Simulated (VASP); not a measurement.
# SiHgRh: single point with PBE

SiHgRh:

```
CELL_PARAMETERS angstrom
3.36680 0.00000 0.00000
0.00000 3.36680 0.00000
0.00000 0.00000 9.48502
ATOMIC_POSITIONS crystal
Si 0.00000 0.50000 0.15813
Si 0.50000 0.00000 0.84187
Hg 0.00000 0.50000 0.60468
Hg 0.50000 0.00000 0.39532
Rh 0.00000 0.50000 0.90054
Rh 0.50000 0.00000 0.09946
```

The cell was generated, and may not be a known phase.

```json
{
 "Program": "VASP 6.6.1",
 "Task": "single point",
 "Functional": "PBE",
 "Potentials or basis": "VASP PAW PBE potentials, release 64 (Si, Hg, Rh_pv)",
 "Cutoff": "520 eV",
 "k mesh": "6 × 6 × 2",
 "Occupations": "gaussian, width 0.1 eV",
 "Spin": "no spin polarisation"
}
```

```
Pressure               : 0.3 GPa
Largest force          : 0.010 eV/Å
Band gap on the k mesh : zero (bands 31 and 32 overlap by 2.40 eV)
```

Forces on the atoms (eV/Å):
```
Si   0.000  0.000 -0.010
Si   0.000  0.000  0.010
Hg   0.000  0.000 -0.002
Hg   0.000  0.000  0.002
Rh   0.000  0.000  0.010
Rh   0.000  0.000 -0.010
```

Stress tensor (GPa, compression positive):
```
0.23 0.00 0.00
0.00 0.23 0.00
0.00 0.00 0.42
```

Levels at points of the mesh, in eV from the Fermi level:
| k point | band 29 | band 30 | band 31 | band 32 | band 33 | band 34 |
| --- | --- | --- | --- | --- | --- | --- |
| (0.00, 0.00, 0.00) | -1.97 | -1.92 | 0.55 | 1.35 | 1.35 | 3.98 |
| (0.50, 0.00, 0.00) | -1.58 | -1.58 | -0.83 | -0.83 | 1.93 | 1.93 |
| (0.50, 0.50, 0.00) | -0.63 | -0.63 | -0.38 | -0.38 | 1.02 | 1.02 |
| (0.00, 0.00, 0.50) | -2.04 | -1.92 | 1.41 | 1.44 | 1.44 | 3.85 |
| (0.50, 0.00, 0.50) | -1.39 | -1.39 | -0.99 | -0.99 | 0.77 | 0.77 |
| (0.50, 0.50, 0.50) | -0.64 | -0.64 | -0.39 | -0.39 | 0.61 | 0.61 |

Run time: 43 s on 1 thread of Intel(R) Xeon(R) 6975P-C (Granite Rapids), with other jobs on the host, peak memory 0.26 GiB.

Caveat: spin-orbit coupling is left out, which moves the levels of the heavy elements.
